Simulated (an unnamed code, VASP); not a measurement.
Be2H3: VASP beside the unnamed code

```
Be H
1.0
    -2.07585    3.57284    0.01644
    -4.02216    0.07498   -0.67229
    -1.13988    1.76510    5.54668
Be H
4 6
Direct
  0.56382 0.16301 0.84169
  0.08740 0.52446 0.20427
  0.41972 0.89565 0.13947
  0.03283 0.39079 0.67634
  0.65742 0.75731 0.83563
  0.97201 0.08707 0.76222
  0.41956 0.32006 0.65499
  0.11627 0.33818 0.41580
  0.05650 0.88795 0.21781
  0.67446 0.63553 0.25180
```

Change from the starting cell: corundum type (R-3c, No. 167); cell x1, atoms moved at random (sigma 0.1 Å) and cell strained at random (1.5 %), then relaxed without symmetry.

Alike in both runs: functional PBE; k mesh 8 × 8 × 8; occupations gaussian, width 0.1 eV; no spin polarisation.

The unnamed code relaxed the structure, and its values are those at the end. VASP's run is a single point on that final structure, the one shown.

|  | VASP | unnamed code |
| --- | --- | --- |
| version | VASP 6.6.1 | unnamed code |
| potentials or method | VASP PAW PBE potentials, release 64 (Be, H) | scalar-relativistic, plane waves, PAW |
| plane-wave cutoff (eV) | 520 | 420 |
| valence electrons in the cell | 14 | 14 |

```tsv
	VASP	unnamed code	unnamed code less VASP
gap on the k mesh at the Fermi level (eV)	2.00	2.00	+0.002
least direct gap on the mesh (eV)	2.24	2.24	+0.002
pressure (GPa)	0.0	0.0	+0.05
rms of the force components (eV/Å)	0.008	0.006	-0.0015
```

The functional is the same, so the differences come from potentials, cutoffs and numerics.

Run times:

|  | VASP | unnamed code |
| --- | --- | --- |
| wall time | not given | 13 min |
| run on | 1 core | 1 thread |
| processor | AMD EPYC 9R45 (Zen 5) | Intel Xeon 6975P-C (Granite Rapids) |
| launch command | `mpirun -np 1 vasp_std > vasp.out` | `dft run input.yaml --threads 1 --pin off --max-ram 2560MiB --backend cpu --events-out ev --progress --plain --runs-dir out` |

Each run was timed once on a host shared with other jobs, which can slow it. The unnamed code's time covers its whole relaxation, of 55 steps. The unnamed code was a development build. These times show the scale of the cost.
